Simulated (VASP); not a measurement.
# AcS (P6_3/mmc) in VASP: single point with PBEsol

Aim: the single point of AcS with PBEsol.

Everything below comes from runs of VASP 6.6.1. Logs are shortened: lines on timing, memory, paths and dates and some standing lists are left out, and cuts for length are marked.

## 1. The cell of the first run

The structure is hexagonal, space group P6_3/mmc (No. 194). The conventional cell has a = 4.096 Å, b = 4.096 Å, c = 7.675 Å, α = 90.00°, β = 90.00°, γ = 120.00°. Within 4.1 Å of Ac (site symmetry -3m) lie 6 S at 3.05 Å and 8 Ac at 3.84 to 4.10 Å. Within 4.1 Å of S (site symmetry -6m2) lie 6 Ac at 3.05 Å and 6 S at 4.10 Å.

## 2. Single point, PBEsol

File POSCAR:

```
AcS
1.0
    4.0957275131      0.0000000000      0.0000000000
   -2.0478637565      3.5470040733      0.0000000000
    0.0000000000      0.0000000000      7.6750839816
Ac S
2 2
Direct
    0.0000000000      0.0000000000      0.0000000000
    0.0000000000      0.0000000000      0.5000000000
    0.3333333333      0.6666666667      0.2500000000
    0.6666666667      0.3333333333      0.7500000000
```

File INCAR.step1:

```
SYSTEM = AcS
PREC     = Accurate       ! precision mode
ENCUT    = 520            ! plane-wave cutoff, eV
EDIFF    = 1E-6           ! SCF threshold, eV
ISMEAR   = 0              ! smearing method
SIGMA    = 0.05           ! smearing width, eV
LREAL    = .FALSE.        ! projectors in reciprocal space
LASPH    = .TRUE.         ! aspherical terms in the spheres
NELM     = 100            ! most SCF steps
ALGO     = Normal         ! electronic algorithm
ISIF     = 2              ! what is computed and relaxed
LWAVE    = .FALSE.        ! write WAVECAR
LCHARG   = .TRUE.         ! write CHGCAR
LMAXMIX  = 6              ! l up to which the mixer works
GGA      = PS             ! functional
NBANDS   = 25             ! bands
```

File KPOINTS.step1:

```
regular mesh
0
G
  10 10 4
  0 0 0
```

File INCAR.step2:

```
SYSTEM = AcS
PREC     = Accurate       ! precision mode
ENCUT    = 520            ! plane-wave cutoff, eV
EDIFF    = 1E-6           ! SCF threshold, eV
ISMEAR   = -5             ! smearing method
SIGMA    = 0.05           ! smearing width, eV
LREAL    = .FALSE.        ! projectors in reciprocal space
LASPH    = .TRUE.         ! aspherical terms in the spheres
NELM     = 100            ! most SCF steps
ALGO     = Normal         ! electronic algorithm
ISIF     = 2              ! what is computed and relaxed
LWAVE    = .FALSE.        ! write WAVECAR
LCHARG   = .FALSE.        ! write CHGCAR
LMAXMIX  = 6              ! l up to which the mixer works
GGA      = PS             ! functional
LORBIT   = 11             ! projections on sites
NBANDS   = 25             ! bands
NEDOS    = 1001           ! points of the DOS
ICHARG   = 11             ! starting density
```

File KPOINTS.step2:

```
regular mesh
0
G
  15 15 6
  0 0 0
```

Potentials or basis: VASP PAW PBE potentials, release 64 (Ac, S).

Started as:

```console
cat potpaw_PBE.64/Ac/POTCAR potpaw_PBE.64/S/POTCAR > POTCAR
cp INCAR.step1 INCAR
cp KPOINTS.step1 KPOINTS
mpirun -np 1 vasp_std > vasp.out
cp INCAR.step2 INCAR
cp KPOINTS.step2 KPOINTS
mpirun -np 1 vasp_std > vasp.out
```

OUTCAR:

```text
SYSTEM = AcS
   PREC = Accurate
   ENCUT = 520
   EDIFF = 1E-6
   ISMEAR = -5
   LREAL = .FALSE.
   LASPH = .TRUE.
   NELM = 100
   ISIF = 2
   GGA = PS
   LORBIT = 11
   ICHARG = 11

 ion  position               nearest neighbor table
   1  0.000  0.000  0.000-   3 3.05   4 3.05   3 3.05   4 3.05   4 3.05   3 3.05
   2  0.000  0.000  0.500-   3 3.05   4 3.05   3 3.05   4 3.05   4 3.05   3 3.05
   3  0.333  0.667  0.250-   1 3.05   2 3.05   1 3.05   2 3.05   1 3.05   2 3.05
   4  0.667  0.333  0.750-   1 3.05   2 3.05   1 3.05   2 3.05   1 3.05   2 3.05

  LATTYP: Found a hexagonal cell.
 ALAT       =     4.0957275131
 C/A-ratio  =     1.8739244632

  Lattice vectors:

 A1 = (   4.0957275131,   0.0000000000,   0.0000000000)
 A2 = (  -2.0478637565,   3.5470040733,   0.0000000000)
 A3 = (   0.0000000000,   0.0000000000,   7.6750839816)

Analysis of symmetry for initial positions (statically):
=====================================================================
 Subroutine PRICEL returns:
 Original cell was already a primitive cell.

 Routine SETGRP: Setting up the symmetry group for a
 hexagonal supercell.

 Subroutine GETGRP returns: Found 24 space group operations
 (whereof 12 operations were pure point group operations)
 out of a pool of 24 trial point group operations.

The static configuration has the point symmetry D_3d.
 The point group associated with its full space group is D_6h.

Analysis of symmetry for dynamics (positions and initial velocities):
=====================================================================
 Subroutine PRICEL returns:
 Original cell was already a primitive cell.

 Routine SETGRP: Setting up the symmetry group for a
 hexagonal supercell.

 Subroutine GETGRP returns: Found 24 space group operations
 (whereof 12 operations were pure point group operations)
 out of a pool of 24 trial point group operations.

The dynamic configuration has the point symmetry D_3d.
 The point group associated with its full space group is D_6h.

 Subroutine INISYM returns: Found 24 space group operations
 (whereof 12 operations are pure point group operations),
 and found     1 'primitive' translations

----------------------------------------------------------------------------------------

                                     Primitive cell

  volume of cell :     111.5003

  direct lattice vectors                    reciprocal lattice vectors
     4.095727513  0.000000000  0.000000000     0.244156868  0.140964033  0.000000000
    -2.047863756  3.547004073  0.000000000     0.000000000  0.281928066  0.000000000
     0.000000000  0.000000000  7.675083982     0.000000000  0.000000000  0.130291734

  length of vectors
     4.095727513  4.095727513  7.675083982     0.281928066  0.281928066  0.130291734

  position of ions in fractional coordinates (direct lattice)
     0.000000000  0.000000000  0.000000000
     0.000000000  0.000000000  0.500000000
     0.333333333  0.666666667  0.250000000
     0.666666667  0.333333333  0.750000000

  ion indices of the primitive-cell ions
   primitive index   ion index
                 1           1
                 2           2
                 3           3
                 4           4

----------------------------------------------------------------------------------------

 KPOINTS: regular mesh

Automatic generation of k-mesh.
 Grid dimensions read from file:
 generate k-points for:   15   15    6

 Generating k-lattice:

  Cartesian coordinates                     Fractional coordinates (reciprocal lattice)
     0.016277125  0.009397602  0.000000000     0.066666667  0.000000000  0.000000000
     0.000000000  0.018795204  0.000000000     0.000000000  0.066666667  0.000000000
     0.000000000  0.000000000  0.021715289     0.000000000  0.000000000  0.166666667

  Length of vectors
     0.018795204  0.018795204  0.021715289

  Shift w.r.t. Gamma in fractional coordinates (k-lattice)
     0.000000000  0.000000000  0.000000000

 TETIRR: Found   1374 inequivalent tetrahedra from     8100

 Subroutine IBZKPT returns following result:
 ===========================================

 Found    108 irreducible k-points:

 Following reciprocal coordinates:
            Coordinates               Weight
  0.000000  0.000000  0.000000      1.000000
  0.066667  0.000000  0.000000      6.000000
  0.133333  0.000000  0.000000      6.000000
  0.200000  0.000000  0.000000      6.000000
  0.266667  0.000000  0.000000      6.000000
  0.333333  0.000000  0.000000      6.000000
[... 16 lines left out ...]
  0.333333  0.200000  0.000000     12.000000
  0.400000  0.200000  0.000000      6.000000
 [... further k-points ...]
   k-points           NKPTS =    108   k-points in BZ     NKDIM =    108   number of bands    NBANDS=     25
   number of dos      NEDOS =   1001   number of ions     NIONS =      4
   total plane-waves  NPLWV =  54000
   dimension x,y,z NGX =    30 NGY =   30 NGZ =   60
   dimension x,y,z NGXF=    60 NGYF=   60 NGZF=  120
   ions per type =               2   2
   NGX,Y,Z   is equivalent  to a cutoff of  12.18, 12.18, 13.00 a.u.
   NGXF,Y,Z  is equivalent  to a cutoff of  24.35, 24.35, 25.99 a.u.
 SYSTEM =  AcS
   PREC   = accura    normal or accurate (medium, high low for compatibility)
   ISTART =      0    job   : 0-new  1-cont  2-samecut
   ICHARG =     11    charge: 1-file 2-atom 10-const
   ISPIN  =      1    spin polarized calculation?
   LNONCOLLINEAR =      F non collinear calculations
   LSORBIT =      F    spin-orbit coupling
   LASPH  =      T    aspherical Exc in radial PAW
   ENCUT  =  520.0 eV  38.22 Ry    6.18 a.u.   7.62  7.62 14.27*2*pi/ulx,y,z
   NELM   =    100;   NELMIN=  2; NELMDL=  0     # of ELM steps
   EDIFF  = 0.1E-05   stopping-criterion for ELM
   LREAL  =      F    real-space projection
   EDIFFG = 0.1E-04   stopping-criterion for IOM
   NSW    =      0    number of steps for IOM
   IBRION =     -1    ionic relax: 0-MD 1-quasi-New 2-CG
   NFREE  =      0    steps in history (QN), initial steepest desc. (CG)
   ISIF   =      2    stress and relaxation
   ISYM   =      2    0-nonsym 1-usesym 2-fastsym
   POTIM  = 0.5000    time-step for ionic-motion
   TEBEG  =    0.0;   TEEND  =   0.0 temperature during run
   PSTRESS=    0.0 pullay stress
   NELECT =      34.0000    total number of electrons
   NUPDOWN=      -1.0000    fix difference up-down
   EMIN   =  10.00;   EMAX   =-10.00  energy-range for DOS
   EFERMI =   0.00;   METHOD = LEGACY
   ISMEAR =    -5;   SIGMA  =   0.05  broadening in eV -4-tet -1-fermi 0-gaus
   EFERMI_NEDOS =   21; number of points for ismear=-14 and -15
   IALGO  =     38    algorithm
   IMIX   =      4    mixing-type and parameters
     AMIX     =   0.40;   BMIX     =  1.00
     AMIX_MAG =   1.60;   BMIX_MAG =  1.00
  volume/ion in A,a.u.               =      27.88       188.11
  Fermi-wavevector in a.u.,A,eV,Ry     =   1.101901  2.082291 16.519996  1.214185
  Thomas-Fermi vector in A             =   2.238335
   LORBIT       =     11    0 simple, 1 ext, 2 COOP (PROOUT), +10 PAW based schemes
   GGA     = PS    functional components
   LHFCALC =     F    Hartree Fock is set to
   AEXX    =    0.0000 exact exchange contribution
   IVDW    =     0    specifies the selected vdW correction
   LEPSILON=     F    determine dielectric tensor
   LRPA    =     F    only Hartree local field effects (RPA)
 non-spin polarized calculation
 Fermi weights with tetrahedron method with Bloechl corrections
  energy-cutoff  :      520.00
  volume of cell :      111.50
 maximum number of plane-waves:      3076

 number of electron      33.9999993 magnetization

 Free energy of the ion-electron system (eV)
  ---------------------------------------------------
  ext. energy  EPLUGINS =         0.00000000
  ---------------------------------------------------
  free energy    TOTEN  =       -25.26857368 eV

  energy without entropy =      -25.26857368  energy(sigma->0) =      -25.26857368

 E-fermi :   7.7177     XC(G=0): -10.1735

 val. band max:        7.7527837360   @ k =   0.0667   0.0667   0.5000
 cond. band min:       7.6967734643   @ k =   0.1333   0.1333   0.5000
 fundamental gap:     -0.0560102717
 Fermi energy:         7.7177103190

 k-point     1 :       0.0000    0.0000    0.0000
  band No.  band energies     occupation
      1     -27.9768      2.00000
      2     -27.9194      2.00000
      3      -9.2914      2.00000
      4      -7.5197      2.00000
      5      -7.5197      2.00000
      6      -7.4368      2.00000
[... 17 lines left out ...]
     24      10.7658      0.00000
     25      11.3640      0.00000

 k-point     2 :       0.0667    0.0000    0.0000
  band No.  band energies     occupation
      1     -27.9746      2.00000
      2     -27.9173      2.00000
      3      -9.2651      2.00000
      4      -7.6505      2.00000
      5      -7.5309      2.00000
      6      -7.4294      2.00000
[... 17 lines left out ...]
     24      10.6554      0.00000
     25      11.2231      0.00000

 k-point     3 :       0.1333    0.0000    0.0000
  band No.  band energies     occupation
      1     -27.9682      2.00000
      2     -27.9115      2.00000
      3      -9.1885      2.00000
      4      -7.9344      2.00000
      5      -7.5622      2.00000
      6      -7.5539      2.00000
[... 552 lines left out ...]
 k-point    23 :       0.3333    0.2000    0.0000
  band No.  band energies     occupation
      1     -27.9222      2.00000
      2     -27.8689      2.00000
      3      -8.8936      2.00000
      4      -8.4366      2.00000
      5      -8.2047      2.00000
      6      -8.1550      2.00000
[... 17 lines left out ...]
     24      11.7534      0.00000
     25      12.0976      0.00000

 k-point    24 :       0.4000    0.2000    0.0000
  band No.  band energies     occupation
      1     -27.9204      2.00000
      2     -27.8672      2.00000
      3      -8.9156      2.00000
      4      -8.3510      2.00000
      5      -8.2353      2.00000
      6      -8.2214      2.00000
[... 17 lines left out ...]
     24      11.9119      0.00000
     25      12.0132      0.00000

 [... further k-points ...]

------------------------ aborting loop because EDIFF is reached ----------------------------------------

  FORCE on cell =-STRESS in cart. coord.  units (eV):
  Direction    XX          YY          ZZ          XY          YZ          ZX
  --------------------------------------------------------------------------------------
  -------------------------------------------------------------------------------------
  Total       -0.1070273     -0.1070273      0.2126111     -0.0000000      0.0000000      0.0000000
  in kB       -1.5379048     -1.5379048      3.0550664     -0.0000000      0.0000000      0.0000000
  external PRESSURE =      -0.0069144 kB  Pullay stress =       0.0000000 kB

 VOLUME and BASIS-vectors are now :
 -----------------------------------------------------------------------------
  energy-cutoff  :      520.00
  volume of cell :      111.50
      direct lattice vectors                 reciprocal lattice vectors
     4.095727513  0.000000000  0.000000000     0.244156868  0.140964033  0.000000000
    -2.047863756  3.547004073  0.000000000     0.000000000  0.281928066  0.000000000
     0.000000000  0.000000000  7.675083982     0.000000000  0.000000000  0.130291734

 POSITION                                       TOTAL-FORCE (eV/Angst)
 -----------------------------------------------------------------------------------
      0.00000      0.00000      0.00000         0.000000      0.000000     -0.000000
      0.00000      0.00000      3.83754         0.000000      0.000000     -0.000000
     -0.00000      2.36467      1.91877         0.000000      0.000000     -0.000000
      2.04786      1.18233      5.75631        -0.000000     -0.000000      0.000000
 -----------------------------------------------------------------------------------
    total drift:                               -0.000000      0.000000     -0.000000

  FREE ENERGIE OF THE ION-ELECTRON SYSTEM (eV)
  ---------------------------------------------------
  free  energy   TOTEN  =       -25.2685736764 eV

  energy  without entropy=      -25.2685736764  energy(sigma->0) =      -25.26857368

 total charge

# of ion       s       p       d       f       tot
--------------------------------------------------
    1        2.051   5.590   0.654   0.107   8.402
    2        2.051   5.590   0.654   0.107   8.402
    3        1.316   2.405   0.000   0.000   3.721
    4        1.316   2.405   0.000   0.000   3.721
--------------------------------------------------
tot          6.735  15.989   1.308   0.214  24.246
```

Run time: 5.2 min. Hardware: 1 thread of Intel Xeon Platinum 8488C (Sapphire Rapids), shared host; peak memory 0.44 GiB.

What came out:

```
Valence electrons inside the program's atomic spheres : Ac 8.40; S 3.72
```

Caveat: the PAW data sets were made with another functional, which shifts forces and pressure a little; spin-orbit coupling is left out, which moves the levels of the heavy elements.
